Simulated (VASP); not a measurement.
# WC (Fm-3m) in VASP: single point with BLYP

Aim: the single point of WC with BLYP.

All numbers are computed with VASP 6.6.1; they aren't measurements. Logs are shortened: lines on timing, memory, paths and dates and some standing lists are left out, and cuts for length are marked.

**1. The cell of the first run**

The structure is cubic, space group Fm-3m (No. 225). Conventional cell: a = 4.385 Å, b = 4.385 Å, c = 4.385 Å, α = 90.00°, β = 90.00°, γ = 90.00°. Within 2.9 Å of W (site symmetry m-3m) lie 6 C at 2.19 Å. C (site symmetry m-3m) has 6 W at 2.19 Å within 2.9 Å.

**2. Single point, BLYP**

INCAR

```
SYSTEM = WC
AGGAC = 1.0
AGGAX = 1.0
ALDAC = 0.0
ALDAX = 1.0
ALGO = Normal
EDIFF = 1E-6
ENCUT = 600
GGA = B5
GGA_COMPAT = .FALSE.
ISIF = 2
ISMEAR = 0
LASPH = .TRUE.
LCHARG = .FALSE.
LREAL = .FALSE.
LWAVE = .FALSE.
NBANDS = 16
NELM = 120
PREC = Accurate
SIGMA = 0.1
```

KPOINTS

```
k-points
0
G
  11 11 11
  0 0 0
```

POSCAR

```
WC
1.0
    0.0000000000      2.1926840000      2.1926840000
    2.1926840000      0.0000000000      2.1926840000
    2.1926840000      2.1926840000      0.0000000000
W C
1 1
Direct
    0.0000000000      0.0000000000      0.0000000000
    0.5000000000      0.5000000000      0.5000000000
```

Potentials or basis: VASP PAW PBE potentials, release 64 (W_sv, C).

On the command line:

```sh
$ cat potpaw_PBE.64/W_sv/POTCAR potpaw_PBE.64/C/POTCAR > POTCAR
$ mpirun -np 1 vasp_std > vasp.out
```

OUTCAR:

```text
SYSTEM = WC
   EDIFF = 1E-6
   ENCUT = 600
   GGA = B5
   ISIF = 2
   ISMEAR = 0
   LASPH = .TRUE.
   LREAL = .FALSE.
   NELM = 120
   PREC = Accurate

 ion  position               nearest neighbor table
   1  0.000  0.000  0.000-   2 2.19   2 2.19   2 2.19   2 2.19   2 2.19   2 2.19
   2  0.500  0.500  0.500-   1 2.19   1 2.19   1 2.19   1 2.19   1 2.19   1 2.19

  LATTYP: Found a face centered cubic cell.
 ALAT       =     4.3853680000

  Lattice vectors:

 A1 = (   0.0000000000,   2.1926840000,   2.1926840000)
 A2 = (   2.1926840000,   0.0000000000,   2.1926840000)
 A3 = (   2.1926840000,   2.1926840000,   0.0000000000)

Analysis of symmetry for initial positions (statically):
=====================================================================
 Subroutine PRICEL returns:
 Original cell was already a primitive cell.

 Routine SETGRP: Setting up the symmetry group for a
 face centered cubic supercell.

 Subroutine GETGRP returns: Found 48 space group operations
 (whereof 48 operations were pure point group operations)
 out of a pool of 48 trial point group operations.

The static configuration has the point symmetry O_h .

Analysis of symmetry for dynamics (positions and initial velocities):
=====================================================================
 Subroutine PRICEL returns:
 Original cell was already a primitive cell.

 Routine SETGRP: Setting up the symmetry group for a
 face centered cubic supercell.

 Subroutine GETGRP returns: Found 48 space group operations
 (whereof 48 operations were pure point group operations)
 out of a pool of 48 trial point group operations.

The dynamic configuration has the point symmetry O_h .

 Subroutine INISYM returns: Found 48 space group operations
 (whereof 48 operations are pure point group operations),
 and found     1 'primitive' translations

----------------------------------------------------------------------------------------

                                     Primitive cell

  volume of cell :      21.0842

  direct lattice vectors                    reciprocal lattice vectors
     0.000000000  2.192684000  2.192684000    -0.228031034  0.228031034  0.228031034
     2.192684000  0.000000000  2.192684000     0.228031034 -0.228031034  0.228031034
     2.192684000  2.192684000  0.000000000     0.228031034  0.228031034 -0.228031034

  length of vectors
     3.100923451  3.100923451  3.100923451     0.394961337  0.394961337  0.394961337

  position of ions in fractional coordinates (direct lattice)
     0.000000000  0.000000000  0.000000000
     0.500000000  0.500000000  0.500000000

  ion indices of the primitive-cell ions
   primitive index   ion index
                 1           1
                 2           2

----------------------------------------------------------------------------------------

 KPOINTS: k-points

Automatic generation of k-mesh.
 Grid dimensions read from file:
 generate k-points for:   11   11   11

 Generating k-lattice:

  Cartesian coordinates                     Fractional coordinates (reciprocal lattice)
    -0.020730094  0.020730094  0.020730094     0.090909091  0.000000000  0.000000000
     0.020730094 -0.020730094  0.020730094     0.000000000  0.090909091  0.000000000
     0.020730094  0.020730094 -0.020730094     0.000000000  0.000000000  0.090909091

  Length of vectors
     0.035905576  0.035905576  0.035905576

  Shift w.r.t. Gamma in fractional coordinates (k-lattice)
     0.000000000  0.000000000  0.000000000

 Subroutine IBZKPT returns following result:
 ===========================================

 Found     56 irreducible k-points:

 Following reciprocal coordinates:
            Coordinates               Weight
  0.000000  0.000000  0.000000      1.000000
  0.090909  0.000000  0.000000      8.000000
  0.181818  0.000000  0.000000      8.000000
  0.272727  0.000000  0.000000      8.000000
  0.363636  0.000000  0.000000      8.000000
  0.454545  0.000000  0.000000      8.000000
[... 16 lines left out ...]
 -0.272727  0.181818  0.000000     24.000000
 -0.181818  0.181818  0.000000     12.000000
 [... further k-points ...]
   k-points           NKPTS =     56   k-points in BZ     NKDIM =     56   number of bands    NBANDS=     16
   number of dos      NEDOS =    301   number of ions     NIONS =      2
   total plane-waves  NPLWV =  21952
   dimension x,y,z NGX =    28 NGY =   28 NGZ =   28
   dimension x,y,z NGXF=    56 NGYF=   56 NGZF=   56
   ions per type =               1   1
   NGX,Y,Z   is equivalent  to a cutoff of  15.01, 15.01, 15.01 a.u.
   NGXF,Y,Z  is equivalent  to a cutoff of  30.02, 30.02, 30.02 a.u.
 SYSTEM =  WC
   PREC   = accura    normal or accurate (medium, high low for compatibility)
   ISTART =      0    job   : 0-new  1-cont  2-samecut
   ICHARG =      2    charge: 1-file 2-atom 10-const
   ISPIN  =      1    spin polarized calculation?
   LNONCOLLINEAR =      F non collinear calculations
   LSORBIT =      F    spin-orbit coupling
   LASPH  =      T    aspherical Exc in radial PAW
   ENCUT  =  600.0 eV  44.10 Ry    6.64 a.u.   6.19  6.19  6.19*2*pi/ulx,y,z
   NELM   =    120;   NELMIN=  2; NELMDL= -5     # of ELM steps
   EDIFF  = 0.1E-05   stopping-criterion for ELM
   LREAL  =      F    real-space projection
   EDIFFG = 0.1E-04   stopping-criterion for IOM
   NSW    =      0    number of steps for IOM
   IBRION =     -1    ionic relax: 0-MD 1-quasi-New 2-CG
   NFREE  =      0    steps in history (QN), initial steepest desc. (CG)
   ISIF   =      2    stress and relaxation
   ISYM   =      2    0-nonsym 1-usesym 2-fastsym
   POTIM  = 0.5000    time-step for ionic-motion
   TEBEG  =    0.0;   TEEND  =   0.0 temperature during run
   PSTRESS=    0.0 pullay stress
   NELECT =      18.0000    total number of electrons
   NUPDOWN=      -1.0000    fix difference up-down
   EMIN   =  10.00;   EMAX   =-10.00  energy-range for DOS
   EFERMI =   0.00;   METHOD = LEGACY
   ISMEAR =     0;   SIGMA  =   0.10  broadening in eV -4-tet -1-fermi 0-gaus
   EFERMI_NEDOS =   21; number of points for ismear=-14 and -15
   IALGO  =     38    algorithm
   IMIX   =      4    mixing-type and parameters
     AMIX     =   0.40;   BMIX     =  1.00
     AMIX_MAG =   1.60;   BMIX_MAG =  1.00
  volume/ion in A,a.u.               =      10.54        71.14
  Fermi-wavevector in a.u.,A,eV,Ry     =   1.553029  2.934800 32.815887  2.411900
  Thomas-Fermi vector in A             =   2.657319
   LORBIT       =      0    0 simple, 1 ext, 2 COOP (PROOUT), +10 PAW based schemes
   GGA     = B5    functional components
   LHFCALC =     F    Hartree Fock is set to
   AEXX    =    0.0000 exact exchange contribution
   IVDW    =     0    specifies the selected vdW correction
   LEPSILON=     F    determine dielectric tensor
   LRPA    =     F    only Hartree local field effects (RPA)
 non-spin polarized calculation
 Gauss-broadening in eV      SIGMA  =   0.10
  energy-cutoff  :      600.00
  volume of cell :       21.08
 maximum number of plane-waves:       725
 NGX is ok and might be reduce to    28

 number of electron      18.0000001 magnetization

 Free energy of the ion-electron system (eV)
  ---------------------------------------------------
  ext. energy  EPLUGINS =         0.00000000
  ---------------------------------------------------
  free energy    TOTEN  =       -19.10979675 eV

  energy without entropy =      -19.10178373  energy(sigma->0) =      -19.10579024

 E-fermi :  12.8918     XC(G=0): -13.0064

 val. band max:       12.8874697873   @ k =   0.2727   0.2727   0.0000
 cond. band min:      12.9111054971   @ k =   0.4545   0.0909   0.0000
 fundamental gap:      0.0236357098
 Fermi energy:        12.8918182131

 k-point     1 :       0.0000    0.0000    0.0000
  band No.  band energies     occupation
      1     -62.1478      2.00000
      2     -26.4032      2.00000
      3     -26.4032      2.00000
      4     -26.4032      2.00000
      5      -2.7162      2.00000
      6      10.1888      2.00000
[... 8 lines left out ...]
     15      23.1352      0.00000
     16      36.3142      0.00000

 k-point     2 :       0.0909    0.0000    0.0000
  band No.  band energies     occupation
      1     -62.1448      2.00000
      2     -26.4520      2.00000
      3     -26.4085      2.00000
      4     -26.4085      2.00000
      5      -2.4874      2.00000
      6       9.4219      2.00000
[... 8 lines left out ...]
     15      23.6546      0.00000
     16      34.0551      0.00000

 k-point     3 :       0.1818    0.0000    0.0000
  band No.  band energies     occupation
      1     -62.1367      2.00000
      2     -26.5808      2.00000
      3     -26.4224      2.00000
      4     -26.4224      2.00000
      5      -1.8345      2.00000
      6       7.9712      2.00000
[... 8 lines left out ...]
     15      24.8629      0.00000
     16      31.2572      0.00000

 k-point     4 :       0.2727    0.0000    0.0000
  band No.  band energies     occupation
      1     -62.1262      2.00000
      2     -26.7456      2.00000
      3     -26.4407      2.00000
      4     -26.4407      2.00000
      5      -0.8490      2.00000
      6       6.4033      2.00000
[... 8 lines left out ...]
     15      25.5471      0.00000
     16      29.4818      0.00000
[... 324 lines left out ...]
 k-point    22 :      -0.3636    0.1818    0.0000
  band No.  band energies     occupation
      1     -62.1071      2.00000
      2     -26.9022      2.00000
      3     -26.5987      2.00000
      4     -26.4825      2.00000
      5       0.9876      2.00000
      6       4.3167      2.00000
[... 8 lines left out ...]
     15      25.4925      0.00000
     16      25.9961      0.00000

 k-point    23 :      -0.2727    0.1818    0.0000
  band No.  band energies     occupation
      1     -62.1136      2.00000
      2     -26.8237      2.00000
      3     -26.5845      2.00000
      4     -26.4556      2.00000
      5       0.2711      2.00000
      6       5.0411      2.00000
[... 8 lines left out ...]
     15      25.8000      0.00000
     16      26.1082      0.00000

 k-point    24 :      -0.1818    0.1818    0.0000
  band No.  band energies     occupation
      1     -62.1226      2.00000
      2     -26.7272      2.00000
      3     -26.5363      2.00000
      4     -26.4322      2.00000
      5      -0.6192      2.00000
      6       6.1014      2.00000
[... 8 lines left out ...]
     15      26.0202      0.00000
     16      26.7073      0.00000

 [... further k-points ...]

------------------------ aborting loop because EDIFF is reached ----------------------------------------

  FORCE on cell =-STRESS in cart. coord.  units (eV):
  Direction    XX          YY          ZZ          XY          YZ          ZX
  --------------------------------------------------------------------------------------
  -------------------------------------------------------------------------------------
  Total        1.8428935      1.8428935      1.8428935      0.0000000      0.0000000      0.0000000
  in kB      140.0401905    140.0401905    140.0401905      0.0000000      0.0000000      0.0000000
  external PRESSURE =     140.0401905 kB  Pullay stress =       0.0000000 kB

 VOLUME and BASIS-vectors are now :
 -----------------------------------------------------------------------------
  energy-cutoff  :      600.00
  volume of cell :       21.08
      direct lattice vectors                 reciprocal lattice vectors
     0.000000000  2.192684000  2.192684000    -0.228031034  0.228031034  0.228031034
     2.192684000  0.000000000  2.192684000     0.228031034 -0.228031034  0.228031034
     2.192684000  2.192684000  0.000000000     0.228031034  0.228031034 -0.228031034

 POSITION                                       TOTAL-FORCE (eV/Angst)
 -----------------------------------------------------------------------------------
      0.00000      0.00000      0.00000         0.000000     -0.000000      0.000000
      2.19268      2.19268      2.19268        -0.000000      0.000000     -0.000000
 -----------------------------------------------------------------------------------
    total drift:                               -0.000000      0.000000      0.000000

  FREE ENERGIE OF THE ION-ELECTRON SYSTEM (eV)
  ---------------------------------------------------
  free  energy   TOTEN  =       -19.1097967483 eV

  energy  without entropy=      -19.1017837321  energy(sigma->0) =      -19.10579024
```

It took 28 s on 1 thread of Intel Xeon 8481C, shared host; peak memory 0.18 GiB.

What came out:

```
Free energy            : -19.1098 eV
Pressure               : 14.0 GPa
Band gap on the k mesh : zero (bands 9 and 10 overlap by 3.00 eV)
```

Levels at points of the mesh, in eV from the Fermi level:
```tsv
k point	band 5	band 6	band 7	band 8	band 9	band 10	band 11	band 12	band 13	band 14
(0.00, 0.00, 0.00)	-15.61	-2.70	-2.70	-2.70	-1.08	-1.08	-1.08	-0.94	-0.94	6.67
```

Caveat: the cell stands under pressure; the PAW data sets were made with another functional, which shifts forces and pressure a little; spin-orbit coupling is left out, which moves the levels of the heavy elements.

The gap in the log of VASP goes by the Fermi energy; the results here count the filled bands.